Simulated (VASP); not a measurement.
# WS2 (R3m) in VASP: further runs

Runs on WS2. Level: PBE. Tasks: single point.

All numbers are computed with VASP 6.6.1; they aren't measurements. Logs are shortened: lines on timing, memory, paths and dates and some standing lists are left out, and cuts for length are marked.

## 1. The cell of the first run

The structure is trigonal, space group R3m (No. 160). Conventional cell: a = 3.095 Å, b = 3.095 Å, c = 18.490 Å, α = 90.00°, β = 90.00°, γ = 120.00°. Within 3.1 Å of W (site symmetry 3m) lie 6 S at 2.36 to 2.39 Å and 6 W at 3.09 Å. Within 3.2 Å of S (site symmetry 3m) lie 3 W at 2.36 Å and 7 S at 3.09 to 3.13 Å. Within 3.2 Å of S (site symmetry 3m) lie 3 W at 2.39 Å and 7 S at 3.09 to 3.13 Å.

## 2. Single point, PBE (equal xx and yy strain of -2 %)

File INCAR:

```
ALGO     = Normal         # electronic algorithm
EDIFF    = 1E-7           # SCF threshold, eV
ENCUT    = 520            # plane-wave cutoff, eV
GGA      = PE             # functional
ISIF     = 2              # what is computed and relaxed
ISMEAR   = -1             # smearing method
LASPH    = True           # aspherical terms in the spheres
LCHARG   = False          # write CHGCAR
LREAL    = False          # projectors in reciprocal space
LWAVE    = False          # write WAVECAR
NBANDS   = 20             # bands
NELM     = 80             # most SCF steps
PREC     = Accurate       # precision mode
SIGMA    = 0.08           # smearing width, eV
```

File KPOINTS:

```
k-points
0
Gamma
  13 13 13
```

File POSCAR:

```
WS2
1.0
    1.5474203766      0.8934035710      6.1633300000
   -1.5474203766      0.8934035710      6.1633300000
    0.0000000000     -1.7868071419      6.1633300000
W S
1 2
Direct
    0.0000000000      0.0000000000      0.0000000000
    0.7503000000      0.7503000000      0.7503000000
    0.5810000000      0.5810000000      0.5810000000
```

Potentials or basis: VASP PAW PBE potentials, release 64 (W_sv, S).

Launch:

```sh
> cat potpaw_PBE.64/W_sv/POTCAR potpaw_PBE.64/S/POTCAR > POTCAR
> mpirun -np 1 vasp_std > vasp.out
```

OUTCAR:

```text
EDIFF = 1E-7
   ENCUT = 520
   GGA = PE
   ISIF = 2
   ISMEAR = -1
   LASPH = True
   LREAL = False
   NELM = 80
   PREC = Accurate

 ion  position               nearest neighbor table
   1  0.000  0.000  0.000-   2 2.36   2 2.36   2 2.36   3 2.39   3 2.39   3 2.39
   2  0.750  0.750  0.750-   1 2.36   1 2.36   1 2.36
   3  0.581  0.581  0.581-   1 2.39   1 2.39   1 2.39

  LATTYP: Found a trigonal (rhomboedric) cell.
 ALAT       =     6.4171112232
 COS(alpha) =     0.8837032749

  Lattice vectors:

 A1 = (   1.5474203766,   0.8934035710,   6.1633300000)
 A2 = (  -1.5474203766,   0.8934035710,   6.1633300000)
 A3 = (   0.0000000000,  -1.7868071419,   6.1633300000)

Analysis of symmetry for initial positions (statically):
=====================================================================
 Subroutine PRICEL returns:
 Original cell was already a primitive cell.

 Routine SETGRP: Setting up the symmetry group for a
 trigonal (rhombohedral) supercell.

 Subroutine GETGRP returns: Found  6 space group operations
 (whereof  6 operations were pure point group operations)
 out of a pool of 12 trial point group operations.

The static configuration has the point symmetry C_3v.

Analysis of symmetry for dynamics (positions and initial velocities):
=====================================================================
 Subroutine PRICEL returns:
 Original cell was already a primitive cell.

 Routine SETGRP: Setting up the symmetry group for a
 trigonal (rhombohedral) supercell.

 Subroutine GETGRP returns: Found  6 space group operations
 (whereof  6 operations were pure point group operations)
 out of a pool of 12 trial point group operations.

The dynamic configuration has the point symmetry C_3v.

 Subroutine INISYM returns: Found  6 space group operations
 (whereof  6 operations are pure point group operations),
 and found     1 'primitive' translations

----------------------------------------------------------------------------------------

                                     Primitive cell

  volume of cell :      51.1237

  direct lattice vectors                    reciprocal lattice vectors
     1.547420377  0.893403571  6.163330000     0.323118402  0.186552497  0.054083318
    -1.547420377  0.893403571  6.163330000    -0.323118402  0.186552497  0.054083318
     0.000000000 -1.786807142  6.163330000     0.000000000 -0.373104993  0.054083318

  length of vectors
     6.417111223  6.417111223  6.417111223     0.377004431  0.377004431  0.377004431

  position of ions in fractional coordinates (direct lattice)
     0.000000000  0.000000000  0.000000000
     0.750300000  0.750300000  0.750300000
     0.581000000  0.581000000  0.581000000

  ion indices of the primitive-cell ions
   primitive index   ion index
                 1           1
                 2           2
                 3           3

----------------------------------------------------------------------------------------

 KPOINTS: k-points

Automatic generation of k-mesh.
 Grid dimensions read from file:
 generate k-points for:   13   13   13

 Generating k-lattice:

  Cartesian coordinates                     Fractional coordinates (reciprocal lattice)
     0.024855262  0.014350192  0.004160255     0.076923077  0.000000000  0.000000000
    -0.024855262  0.014350192  0.004160255     0.000000000  0.076923077  0.000000000
     0.000000000 -0.028700384  0.004160255    -0.000000000 -0.000000000  0.076923077

  Length of vectors
     0.029000341  0.029000341  0.029000341

  Shift w.r.t. Gamma in fractional coordinates (k-lattice)
     0.000000000  0.000000000  0.000000000

 Subroutine IBZKPT returns following result:
 ===========================================

 Found    231 irreducible k-points:

 Following reciprocal coordinates:
            Coordinates               Weight
  0.000000  0.000000  0.000000      1.000000
  0.076923  0.000000  0.000000      6.000000
  0.153846 -0.000000 -0.000000      6.000000
  0.230769  0.000000  0.000000      6.000000
  0.307692 -0.000000 -0.000000      6.000000
  0.384615 -0.000000 -0.000000      6.000000
[... 16 lines left out ...]
  0.384615  0.153846  0.000000     12.000000
  0.461538  0.153846  0.000000     12.000000
 [... further k-points ...]
   k-points           NKPTS =    231   k-points in BZ     NKDIM =    231   number of bands    NBANDS=     20
   number of dos      NEDOS =    301   number of ions     NIONS =      3
   total plane-waves  NPLWV = 110592
   dimension x,y,z NGX =    48 NGY =   48 NGZ =   48
   dimension x,y,z NGXF=    96 NGYF=   96 NGZF=   96
   ions per type =               1   2
   NGX,Y,Z   is equivalent  to a cutoff of  12.44, 12.44, 12.44 a.u.
   NGXF,Y,Z  is equivalent  to a cutoff of  24.87, 24.87, 24.87 a.u.
 SYSTEM =  unknown system
   PREC   = accura    normal or accurate (medium, high low for compatibility)
   ISTART =      0    job   : 0-new  1-cont  2-samecut
   ICHARG =      2    charge: 1-file 2-atom 10-const
   ISPIN  =      1    spin polarized calculation?
   LNONCOLLINEAR =      F non collinear calculations
   LSORBIT =      F    spin-orbit coupling
   LASPH  =      T    aspherical Exc in radial PAW
   ENCUT  =  520.0 eV  38.22 Ry    6.18 a.u.  11.93 11.93 11.93*2*pi/ulx,y,z
   NELM   =     80;   NELMIN=  2; NELMDL= -5     # of ELM steps
   EDIFF  = 0.1E-06   stopping-criterion for ELM
   LREAL  =      F    real-space projection
   EDIFFG = 0.1E-05   stopping-criterion for IOM
   NSW    =      0    number of steps for IOM
   IBRION =     -1    ionic relax: 0-MD 1-quasi-New 2-CG
   NFREE  =      0    steps in history (QN), initial steepest desc. (CG)
   ISIF   =      2    stress and relaxation
   ISYM   =      2    0-nonsym 1-usesym 2-fastsym
   POTIM  = 0.5000    time-step for ionic-motion
   TEBEG  =    0.0;   TEEND  =   0.0 temperature during run
   PSTRESS=    0.0 pullay stress
   NELECT =      26.0000    total number of electrons
   NUPDOWN=      -1.0000    fix difference up-down
   EMIN   =  10.00;   EMAX   =-10.00  energy-range for DOS
   EFERMI =   0.00;   METHOD = LEGACY
   ISMEAR =    -1;   SIGMA  =   0.08  broadening in eV -4-tet -1-fermi 0-gaus
   EFERMI_NEDOS =   21; number of points for ismear=-14 and -15
   IALGO  =     38    algorithm
   IMIX   =      4    mixing-type and parameters
     AMIX     =   0.40;   BMIX     =  1.00
     AMIX_MAG =   1.60;   BMIX_MAG =  1.00
  volume/ion in A,a.u.               =      17.04       115.00
  Fermi-wavevector in a.u.,A,eV,Ry     =   1.306748  2.469395 23.233164  1.707589
  Thomas-Fermi vector in A             =   2.437529
   LORBIT       =      0    0 simple, 1 ext, 2 COOP (PROOUT), +10 PAW based schemes
   GGA     = PE    functional components
   LHFCALC =     F    Hartree Fock is set to
   AEXX    =    0.0000 exact exchange contribution
   IVDW    =     0    specifies the selected vdW correction
   LEPSILON=     F    determine dielectric tensor
   LRPA    =     F    only Hartree local field effects (RPA)
 non-spin polarized calculation
  energy-cutoff  :      520.00
  volume of cell :       51.12
 maximum number of plane-waves:      1393
   NGX = 23   NGY = 23   NGZ = 23

 number of electron      26.0000001 magnetization

 Free energy of the ion-electron system (eV)
  ---------------------------------------------------
  ext. energy  EPLUGINS =         0.00000000
  ---------------------------------------------------
  free energy    TOTEN  =       -23.49336906 eV

  energy without entropy =      -23.49335075  energy(sigma->0) =      -23.49335990

 E-fermi :   8.3705     XC(G=0): -11.1409

 val. band max:        7.8899149088   @ k =   0.4615   0.4615   0.4615
 cond. band min:       9.0094133581   @ k =  -0.1538   0.1538   0.0000
 fundamental gap:      1.1194984493
 Fermi energy:         8.3704979731

 k-point     1 :       0.0000    0.0000    0.0000
  band No.  band energies     occupation
      1     -66.5445      2.00000
      2     -30.8691      2.00000
      3     -30.6202      2.00000
      4     -30.6202      2.00000
      5      -7.9567      2.00000
      6      -5.8947      2.00000
[... 12 lines left out ...]
     19      16.1194      0.00000
     20      16.5449      0.00000

 k-point     2 :       0.0769    0.0000    0.0000
  band No.  band energies     occupation
      1     -66.5430      2.00000
      2     -30.8643      2.00000
      3     -30.6468      2.00000
      4     -30.6263      2.00000
      5      -7.8459      2.00000
      6      -5.8621      2.00000
[... 12 lines left out ...]
     19      16.4866      0.00000
     20      16.6372      0.00000

 k-point     3 :       0.1538   -0.0000   -0.0000
  band No.  band energies     occupation
      1     -66.5390      2.00000
      2     -30.8507      2.00000
      3     -30.7200      2.00000
      4     -30.6432      2.00000
      5      -7.5267      2.00000
      6      -5.7681      2.00000
[... 12 lines left out ...]
     19      16.5153      0.00000
     20      17.2466      0.00000

 k-point     4 :       0.2308    0.0000    0.0000
  band No.  band energies     occupation
      1     -66.5334      2.00000
      2     -30.8317      2.00000
      3     -30.8216      2.00000
      4     -30.6668      2.00000
      5      -7.0394      2.00000
      6      -5.6250      2.00000
[... 12 lines left out ...]
     19      16.5124      0.00000
     20      17.1452      0.00000

 k-point     5 :       0.3077   -0.0000   -0.0000
  band No.  band energies     occupation
      1     -66.5274      2.00000
      2     -30.9279      2.00000
      3     -30.8111      2.00000
      4     -30.6919      2.00000
      5      -6.4552      2.00000
      6      -5.4567      2.00000
[... 12 lines left out ...]
     19      15.7901      0.00000
     20      16.2985      0.00000

 k-point     6 :       0.3846   -0.0000   -0.0000
  band No.  band energies     occupation
      1     -66.5224      2.00000
      2     -31.0145      2.00000
      3     -30.7941      2.00000
      4     -30.7125      2.00000
      5      -5.8901      2.00000
      6      -5.3012      2.00000
[... 12 lines left out ...]
     19      14.9582      0.00000
     20      15.6540      0.00000

 k-point     7 :       0.4615   -0.0000    0.0000
  band No.  band energies     occupation
      1     -66.5196      2.00000
      2     -31.0629      2.00000
      3     -30.7845      2.00000
      4     -30.7241      2.00000
      5      -5.5205      2.00000
      6      -5.2053      2.00000
[... 12 lines left out ...]
     19      14.6035      0.00000
     20      15.4808      0.00000
[... 277 lines left out ...]
 k-point    20 :       0.1538    0.1538    0.0000
  band No.  band energies     occupation
      1     -66.5390      2.00000
      2     -30.8507      2.00000
      3     -30.7200      2.00000
      4     -30.6432      2.00000
      5      -7.5125      2.00000
      6      -5.7961      2.00000
[... 12 lines left out ...]
     19      16.5408      0.00000
     20      17.1408      0.00000

 k-point    21 :       0.2308    0.1538    0.0000
  band No.  band energies     occupation
      1     -66.5355      2.00000
      2     -30.8387      2.00000
      3     -30.7800      2.00000
      4     -30.6622      2.00000
      5      -7.2061      2.00000
      6      -5.7167      2.00000
[... 12 lines left out ...]
     19      16.6657      0.00000
     20      16.9129      0.00000

 k-point    22 :       0.3077    0.1538   -0.0000
  band No.  band energies     occupation
      1     -66.5305      2.00000
      2     -30.8574      2.00000
      3     -30.8216      2.00000
      4     -30.6954      2.00000
      5      -6.7434      2.00000
      6      -5.5829      2.00000
[... 12 lines left out ...]
     19      16.5229      0.00000
     20      17.1141      0.00000

 k-point    23 :       0.3846    0.1538    0.0000
  band No.  band energies     occupation
      1     -66.5252      2.00000
      2     -30.9355      2.00000
      3     -30.8036      2.00000
      4     -30.7334      2.00000
      5      -6.1957      2.00000
      6      -5.4152      2.00000
[... 12 lines left out ...]
     19      16.1965      0.00000
     20      16.6694      0.00000

 k-point    24 :       0.4615    0.1538    0.0000
  band No.  band energies     occupation
      1     -66.5208      2.00000
      2     -30.9984      2.00000
      3     -30.7885      2.00000
      4     -30.7660      2.00000
      5      -5.6791      2.00000
      6      -5.2494      2.00000
[... 12 lines left out ...]
     19      15.8777      0.00000
     20      16.5359      0.00000

 [... further k-points ...]
[... 5 lines left out ...]
  --------------------------------------------------------------------------------------
  -------------------------------------------------------------------------------------
  Total        4.1554959      4.1554959      3.2653550      0.0000000      0.0000000     -0.0000000
  in kB      130.2299186    130.2299186    102.3336163      0.0000000      0.0000000     -0.0000000
  external PRESSURE =     120.9311512 kB  Pullay stress =       0.0000000 kB

 VOLUME and BASIS-vectors are now :
 -----------------------------------------------------------------------------
  energy-cutoff  :      520.00
  volume of cell :       51.12
      direct lattice vectors                 reciprocal lattice vectors
     1.547420377  0.893403571  6.163330000     0.323118402  0.186552497  0.054083318
    -1.547420377  0.893403571  6.163330000    -0.323118402  0.186552497  0.054083318
     0.000000000 -1.786807142  6.163330000     0.000000000 -0.373104993  0.054083318

 POSITION                                       TOTAL-FORCE (eV/Angst)
 -----------------------------------------------------------------------------------
      0.00000      0.00000      0.00000         0.000000     -0.000000     -0.670544
      0.00000      0.00000     13.87304         0.000000      0.000000      1.037749
      0.00000      0.00000     10.74268         0.000000     -0.000000     -0.367204
 -----------------------------------------------------------------------------------
    total drift:                                0.000000      0.000000      0.000017

  FREE ENERGIE OF THE ION-ELECTRON SYSTEM (eV)
  ---------------------------------------------------
  free  energy   TOTEN  =       -23.4933690551 eV

  energy  without entropy=      -23.4933507461  energy(sigma->0) =      -23.49335990
```

Wall time 4.6 min (1 thread of Intel Xeon 6975P-C (Granite Rapids), shared host); peak memory 0.46 GiB.

What came out:

| Property | Result |
| --- | --- |
| Free energy | -23.4934 eV |
| Pressure | 12.1 GPa |
| Largest force | 1.038 eV/Å |
| Band gap on the k mesh | 1.12 eV (least direct gap 2.36 eV) |

Forces on the atoms (eV/Å):
```
W    0.000  0.000 -0.671
S    0.000  0.000  1.038
S    0.000  0.000 -0.367
```

Levels at points of the mesh, in eV from the valence-band top:
| k point | band 11 | band 12 | band 13 | band 14 | band 15 | band 16 |
| --- | --- | --- | --- | --- | --- | --- |
| (0.00, 0.00, 0.00) | -2.11 | -1.66 | -1.32 | 2.47 | 2.47 | 2.80 |

Caveat: the cell differs from its parent crystal (equal xx and yy strain of -2 %); the cell stands under pressure; spin-orbit coupling is left out, which moves the levels of the heavy elements; forces of over 1 eV/Å act on the atoms, so gaps and moduli don't describe the material at rest. A k mesh can miss the band edges.

## 3. Single point, PBE (equal xx and yy strain of +1 %)

File INCAR:

```
SYSTEM = WS2
  ALGO = Normal
  EDIFF = 1E-6
  ENCUT = 520
  GGA = PE
  ISIF = 2
  ISMEAR = -1
  LASPH = .TRUE.
  LCHARG = .FALSE.
  LREAL = .FALSE.
  LWAVE = .FALSE.
  NBANDS = 20
  NELM = 60
  PREC = Accurate
  SIGMA = 0.08
```

File KPOINTS:

```
k-points
0
G
  13 13 13
  0 0 0
```

File POSCAR:

```
WS2
1.0
    1.5947903881      0.9207526599      6.1633300000
   -1.5947903881      0.9207526599      6.1633300000
    0.0000000000     -1.8415053197      6.1633300000
W S
1 2
Direct
    0.0000000000      0.0000000000      0.0000000000
    0.7503000000      0.7503000000      0.7503000000
    0.5810000000      0.5810000000      0.5810000000
```

Potentials or basis: VASP PAW PBE potentials, release 64 (W_sv, S).

Launch:

```sh
> cat potpaw_PBE.64/W_sv/POTCAR potpaw_PBE.64/S/POTCAR > POTCAR
> mpirun -np 1 vasp_std > vasp.out
```

It took 3.9 min on 1 thread of Intel Xeon 6975P-C (Granite Rapids), shared host; peak memory 0.48 GiB.

Results (log left out):

| Quantity | Value |
| --- | --- |
| Free energy | -23.6237 eV |
| Pressure | 1.3 GPa |
| Largest force | 0.583 eV/Å |
| Band gap on the k mesh | 1.06 eV (least direct gap 2.00 eV) |

Forces in eV/Å, atoms in the order of the input:
```
W    0.000  0.000 -0.583
S    0.000  0.000  0.275
S    0.000  0.000  0.308
```

Stress tensor (GPa, compression positive):
```
0.62 0.00 0.00
0.00 0.62 0.00
0.00 0.00 2.62
```

Levels at points of the mesh, in eV from the valence-band top:
```
           k point  band 11  band 12  band 13  band 14  band 15  band 16
(0.00, 0.00, 0.00)    -2.35    -1.53    -1.12     2.09     2.09     2.43
```

Caveat: the cell differs from its parent crystal (equal xx and yy strain of +1 %); spin-orbit coupling is left out, which moves the levels of the heavy elements.

(Continued in part 2 of 2.)
